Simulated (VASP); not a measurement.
# Al5Ru3 (Pmmm) in VASP: single point with r2SCAN

Aim: the single point of Al5Ru3 with r2SCAN.

Program: VASP 6.6.1. These are calculated values, not measurements. Logs are shortened: lines on timing, memory, paths and dates and some standing lists are left out, and cuts for length are marked.

### Step 1. The cell of the first run

Symmetry: Pmmm, No. 47, orthorhombic system. Conventional cell: a = 3.799 Å, b = 3.917 Å, c = 7.859 Å, α = 90.00°, β = 90.00°, γ = 90.00°. Ru (site symmetry mm2) has 10 Al at 2.65 to 2.86 Å and 2 Ru at 2.82 Å within 3.5 Å. Within 3.6 Å of Ru (site symmetry mmm) lie 8 Al at 2.73 Å and 4 Ru at 2.82 Å. Al (site symmetry mmm) has 4 Al at 2.69 Å and 8 Ru at 2.73 to 2.86 Å within 3.5 Å. Al (site symmetry mmm) has 4 Ru at 2.69 Å and 8 Al at 2.73 to 2.78 Å within 3.6 Å. Al (site symmetry mmm) has 4 Ru at 2.65 Å and 8 Al at 2.73 to 2.82 Å within 3.5 Å. Within 3.5 Å of Al (site symmetry mm2) lie 6 Al at 2.69 to 2.82 Å and 6 Ru at 2.73 Å.

### Step 2. Single point, r2SCAN

POSCAR reads:

```
Al5Ru3
1.0
    3.7992718750      0.0000000000      0.0000000000
    0.0000000000      3.9171888443      0.0000000000
    0.0000000000      0.0000000000      7.8588436143
Ru Al
3 5
Direct
    0.0000000000      0.5000000000      0.2648736044
    0.0000000000      0.5000000000      0.7351263956
    0.5000000000      0.5000000000      0.0000000000
    0.0000000000      0.0000000000      0.0000000000
    0.0000000000      0.0000000000      0.5000000000
    0.5000000000      0.5000000000      0.5000000000
    0.5000000000      0.0000000000      0.2423326368
    0.5000000000      0.0000000000      0.7576673632
```

INCAR.step1 reads:

```
ALGO = Normal
EDIFF = 1E-4
ENCUT = 520
GGA = PE
ISMEAR = 0
LASPH = True
LCHARG = False
LREAL = False
LWAVE = True
NBANDS = 38
NELM = 100
PREC = Accurate
SIGMA = 0.1
```

INCAR.step2 reads:

```
ALGO = Normal
EDIFF = 1E-6
ENCUT = 520
ISIF = 2
ISMEAR = 0
ISTART = 1
LASPH = True
LCHARG = False
LMIXTAU = True
LREAL = False
LWAVE = False
METAGGA = R2SCAN
NBANDS = 38
NELM = 100
PREC = Accurate
SIGMA = 0.1
```

KPOINTS reads:

```
k-points
0
Gamma
  6 6 2
```

Potentials or basis: VASP PAW PBE potentials, release 64 (Ru_pv, Al).

Run with:

```bash
$ cat potpaw_PBE.64/Ru_pv/POTCAR potpaw_PBE.64/Al/POTCAR > POTCAR
$ cp INCAR.step1 INCAR
$ mpirun -np 1 vasp_std > vasp.out
$ cp INCAR.step2 INCAR
$ mpirun -np 1 vasp_std > vasp.out
```

OUTCAR:

```text
EDIFF = 1E-6
   ENCUT = 520
   ISIF = 2
   ISMEAR = 0
   ISTART = 1
   LASPH = True
   LREAL = False
   METAGGA = R2SCAN
   NELM = 100
   PREC = Accurate

 ion  position               nearest neighbor table
   1  0.000  0.500  0.265-   6 2.65   6 2.65   5 2.69   5 2.69   7 2.73   7 2.73   7 2.73   7 2.73
                             3 2.82   3 2.82   4 2.86   4 2.86
   2  0.000  0.500  0.735-   6 2.65   6 2.65   5 2.69   5 2.69   8 2.73   8 2.73   8 2.73   8 2.73
                             3 2.82   3 2.82   4 2.86   4 2.86
   3  0.500  0.500  0.000-   4 2.73   4 2.73   4 2.73   4 2.73   7 2.73   8 2.73   8 2.73   7 2.73
                             1 2.82   2 2.82   1 2.82   2 2.82
   4  0.000  0.000  0.000-   7 2.69   8 2.69   7 2.69   8 2.69   3 2.73   3 2.73   3 2.73   3 2.73
                             1 2.86   1 2.86   2 2.86   2 2.86
   5  0.000  0.000  0.500-   1 2.69   2 2.69   1 2.69   2 2.69   6 2.73   6 2.73   6 2.73   6 2.73
                             8 2.78   7 2.78   8 2.78   7 2.78
   6  0.500  0.500  0.500-   1 2.65   2 2.65   1 2.65   2 2.65   5 2.73   5 2.73   5 2.73   5 2.73
                             8 2.82   7 2.82   7 2.82   8 2.82
   7  0.500  0.000  0.242-   4 2.69   4 2.69   3 2.73   3 2.73   1 2.73   1 2.73   1 2.73   1 2.73
                             5 2.78   5 2.78   6 2.82   6 2.82
   8  0.500  0.000  0.758-   4 2.69   4 2.69   3 2.73   3 2.73   2 2.73   2 2.73   2 2.73   2 2.73
                             5 2.78   5 2.78   6 2.82   6 2.82

  LATTYP: Found a simple orthorhombic cell.
 ALAT       =     3.7992718750
 B/A-ratio  =     1.0310367284
 C/A-ratio  =     2.0685130922

  Lattice vectors:

 A1 = (   3.7992718750,   0.0000000000,   0.0000000000)
 A2 = (   0.0000000000,   3.9171888443,   0.0000000000)
 A3 = (   0.0000000000,   0.0000000000,   7.8588436143)

Analysis of symmetry for initial positions (statically):
=====================================================================
 Subroutine PRICEL returns:
 Original cell was already a primitive cell.

 Routine SETGRP: Setting up the symmetry group for a
 simple orthorhombic supercell.

 Subroutine GETGRP returns: Found  8 space group operations
 (whereof  8 operations were pure point group operations)
 out of a pool of  8 trial point group operations.

The static configuration has the point symmetry D_2h.

Analysis of symmetry for dynamics (positions and initial velocities):
=====================================================================
 Subroutine PRICEL returns:
 Original cell was already a primitive cell.

 Routine SETGRP: Setting up the symmetry group for a
 simple orthorhombic supercell.

 Subroutine GETGRP returns: Found  8 space group operations
 (whereof  8 operations were pure point group operations)
 out of a pool of  8 trial point group operations.

The dynamic configuration has the point symmetry D_2h.

 Subroutine INISYM returns: Found  8 space group operations
 (whereof  8 operations are pure point group operations),
 and found     1 'primitive' translations

----------------------------------------------------------------------------------------

                                     Primitive cell

  volume of cell :     116.9590

  direct lattice vectors                    reciprocal lattice vectors
     3.799271875  0.000000000  0.000000000     0.263208329  0.000000000  0.000000000
     0.000000000  3.917188844  0.000000000     0.000000000  0.255285114  0.000000000
     0.000000000  0.000000000  7.858843614     0.000000000  0.000000000  0.127245184

  length of vectors
     3.799271875  3.917188844  7.858843614     0.263208329  0.255285114  0.127245184

  position of ions in fractional coordinates (direct lattice)
     0.000000000  0.500000000  0.264873604
     0.000000000  0.500000000  0.735126396
     0.500000000  0.500000000  0.000000000
     0.000000000  0.000000000  0.000000000
     0.000000000  0.000000000  0.500000000
     0.500000000  0.500000000  0.500000000
     0.500000000  0.000000000  0.242332637
     0.500000000  0.000000000  0.757667363

  ion indices of the primitive-cell ions
   primitive index   ion index
                 1           1
                 2           2
                 3           3
                 4           4
                 5           5
                 6           6
                 7           7
                 8           8

----------------------------------------------------------------------------------------

 KPOINTS: k-points

Automatic generation of k-mesh.
 Grid dimensions read from file:
 generate k-points for:    6    6    2

 Generating k-lattice:

  Cartesian coordinates                     Fractional coordinates (reciprocal lattice)
     0.043868055  0.000000000  0.000000000     0.166666667  0.000000000  0.000000000
     0.000000000  0.042547519  0.000000000     0.000000000  0.166666667  0.000000000
     0.000000000  0.000000000  0.063622592     0.000000000  0.000000000  0.500000000

  Length of vectors
     0.043868055  0.042547519  0.063622592

  Shift w.r.t. Gamma in fractional coordinates (k-lattice)
     0.000000000  0.000000000  0.000000000

 Subroutine IBZKPT returns following result:
 ===========================================

 Found     32 irreducible k-points:

 Following reciprocal coordinates:
            Coordinates               Weight
  0.000000  0.000000  0.000000      1.000000
  0.166667  0.000000  0.000000      2.000000
  0.333333  0.000000  0.000000      2.000000
  0.500000  0.000000  0.000000      1.000000
  0.000000  0.166667  0.000000      2.000000
  0.166667  0.166667  0.000000      4.000000
[... 16 lines left out ...]
  0.333333  0.166667  0.500000      4.000000
  0.500000  0.166667  0.500000      2.000000
 [... further k-points ...]
   k-points           NKPTS =     32   k-points in BZ     NKDIM =     32   number of bands    NBANDS=     38
   number of dos      NEDOS =    301   number of ions     NIONS =      8
   total plane-waves  NPLWV =  50400
   dimension x,y,z NGX =    28 NGY =   30 NGZ =   60
   dimension x,y,z NGXF=    56 NGYF=   60 NGZF=  120
   ions per type =               3   5
   NGX,Y,Z   is equivalent  to a cutoff of  12.25, 12.73, 12.69 a.u.
   NGXF,Y,Z  is equivalent  to a cutoff of  24.50, 25.46, 25.38 a.u.
 SYSTEM =  unknown system
   PREC   = accura    normal or accurate (medium, high low for compatibility)
   ISTART =      1    job   : 0-new  1-cont  2-samecut
   ICHARG =      0    charge: 1-file 2-atom 10-const
   ISPIN  =      1    spin polarized calculation?
   LNONCOLLINEAR =      F non collinear calculations
   LSORBIT =      F    spin-orbit coupling
   LASPH  =      T    aspherical Exc in radial PAW
   ENCUT  =  520.0 eV  38.22 Ry    6.18 a.u.   7.06  7.28 14.61*2*pi/ulx,y,z
   NELM   =    100;   NELMIN=  2; NELMDL=  0     # of ELM steps
   EDIFF  = 0.1E-05   stopping-criterion for ELM
   LREAL  =      F    real-space projection
   EDIFFG = 0.1E-04   stopping-criterion for IOM
   NSW    =      0    number of steps for IOM
   IBRION =     -1    ionic relax: 0-MD 1-quasi-New 2-CG
   NFREE  =      0    steps in history (QN), initial steepest desc. (CG)
   ISIF   =      2    stress and relaxation
   ISYM   =      2    0-nonsym 1-usesym 2-fastsym
   POTIM  = 0.5000    time-step for ionic-motion
   TEBEG  =    0.0;   TEEND  =   0.0 temperature during run
   PSTRESS=    0.0 pullay stress
   NELECT =      57.0000    total number of electrons
   NUPDOWN=      -1.0000    fix difference up-down
   EMIN   =  10.00;   EMAX   =-10.00  energy-range for DOS
   EFERMI =   0.00;   METHOD = LEGACY
   ISMEAR =     0;   SIGMA  =   0.10  broadening in eV -4-tet -1-fermi 0-gaus
   EFERMI_NEDOS =   21; number of points for ismear=-14 and -15
   IALGO  =     38    algorithm
   IMIX   =      4    mixing-type and parameters
     AMIX     =   0.40;   BMIX     =  1.00
     AMIX_MAG =   1.60;   BMIX_MAG =  1.00
  volume/ion in A,a.u.               =      14.62        98.66
  Fermi-wavevector in a.u.,A,eV,Ry     =   1.288315  2.434562 22.582332  1.659755
  Thomas-Fermi vector in A             =   2.420276
   LORBIT       =      0    0 simple, 1 ext, 2 COOP (PROOUT), +10 PAW based schemes
   METAGGA = R2SCAN    functional components
   LHFCALC =     F    Hartree Fock is set to
   AEXX    =    0.0000 exact exchange contribution
   IVDW    =     0    specifies the selected vdW correction
   LEPSILON=     F    determine dielectric tensor
   LRPA    =     F    only Hartree local field effects (RPA)
 non-spin polarized calculation
 Gauss-broadening in eV      SIGMA  =   0.10
  energy-cutoff  :      520.00
  volume of cell :      116.96
 maximum number of plane-waves:      3186
   NGX = 15   NGY = 15   NGZ = 29

 number of electron      57.0000002 magnetization

 Free energy of the ion-electron system (eV)
  ---------------------------------------------------
  ext. energy  EPLUGINS =         0.00000000
  ---------------------------------------------------
  free energy    TOTEN  =      -113.18301935 eV

  energy without entropy =     -113.15190388  energy(sigma->0) =     -113.16746161

 E-fermi :   9.7740     XC(G=0): -12.6687

 val. band max:        9.7652260439   @ k =   0.3333   0.3333   0.5000
 cond. band min:       9.7806660039   @ k =   0.1667   0.1667   0.5000
 fundamental gap:      0.0154399600
 Fermi energy:         9.7739673086

 k-point     1 :       0.0000    0.0000    0.0000
  band No.  band energies     occupation
      1     -33.8414      2.00000
      2     -33.7832      2.00000
      3     -33.7584      2.00000
      4     -33.7558      2.00000
      5     -33.7491      2.00000
      6     -33.6858      2.00000
[... 30 lines left out ...]
     37      14.6517      0.00000
     38      15.9633      0.00000

 k-point     2 :       0.1667    0.0000    0.0000
  band No.  band energies     occupation
      1     -33.8351      2.00000
      2     -33.8177      2.00000
      3     -33.7562      2.00000
      4     -33.7488      2.00000
      5     -33.7274      2.00000
      6     -33.7070      2.00000
[... 30 lines left out ...]
     37      15.4502      0.00000
     38      16.0699      0.00000
[... 859 lines left out ...]
     37      14.9550      0.00000
     38      15.3778      0.00000

 k-point    24 :       0.5000    0.1667    0.5000
  band No.  band energies     occupation
      1     -33.8554      2.00000
      2     -33.8075      2.00000
      3     -33.7795      2.00000
      4     -33.7517      2.00000
      5     -33.7508      2.00000
      6     -33.7013      2.00000
[... 30 lines left out ...]
     37      14.6610      0.00000
     38      15.7928      0.00000

 [... further k-points ...]
[... 5 lines left out ...]
  --------------------------------------------------------------------------------------
  -------------------------------------------------------------------------------------
  Total       -0.5922374    -12.2484954     -5.6458791      0.0000000      0.0000000      0.0000000
  in kB       -8.1128395   -167.7875746    -77.3407939      0.0000000      0.0000000      0.0000000
  external PRESSURE =     -84.4137360 kB  Pullay stress =       0.0000000 kB

 VOLUME and BASIS-vectors are now :
 -----------------------------------------------------------------------------
  energy-cutoff  :      520.00
  volume of cell :      116.96
      direct lattice vectors                 reciprocal lattice vectors
     3.799271875  0.000000000  0.000000000     0.263208329  0.000000000  0.000000000
     0.000000000  3.917188844  0.000000000     0.000000000  0.255285114  0.000000000
     0.000000000  0.000000000  7.858843614     0.000000000  0.000000000  0.127245184

 POSITION                                       TOTAL-FORCE (eV/Angst)
 -----------------------------------------------------------------------------------
      0.00000      1.95859      2.08160        -0.000000      0.000000      0.920165
      0.00000      1.95859      5.77724         0.000000     -0.000000     -0.920165
      1.89964      1.95859      0.00000         0.000000     -0.000000      0.000000
      0.00000      0.00000      0.00000         0.000000     -0.000000      0.000000
      0.00000      0.00000      3.92942         0.000000     -0.000000      0.000000
      1.89964      1.95859      3.92942         0.000000     -0.000000      0.000000
      1.89964      0.00000      1.90445         0.000000     -0.000000     -0.346268
      1.89964      0.00000      5.95439         0.000000     -0.000000      0.346268
 -----------------------------------------------------------------------------------
    total drift:                                0.000000      0.000000      0.000000

  FREE ENERGIE OF THE ION-ELECTRON SYSTEM (eV)
  ---------------------------------------------------
  free  energy   TOTEN  =      -113.1830193530 eV

  energy  without entropy=     -113.1519038761  energy(sigma->0) =     -113.16746161
```

Run time: 16 min. Hardware: 1 thread of AMD EPYC 7R13, shared host; peak memory 0.26 GiB.

What came out:

- Free energy: -113.1830 eV
- Pressure: -8.4 GPa
- Largest force: 0.920 eV/Å

Forces on the atoms (eV/Å):
```
Ru   0.000  0.000  0.920
Ru   0.000  0.000 -0.920
Ru   0.000  0.000  0.000
Al   0.000  0.000  0.000
Al   0.000  0.000  0.000
Al   0.000  0.000  0.000
Al   0.000  0.000 -0.346
Al   0.000  0.000  0.346
```

Caveat: the k points lie up to 0.40 Å⁻¹ apart; the PAW data sets were made with another functional, which shifts forces and pressure a little.
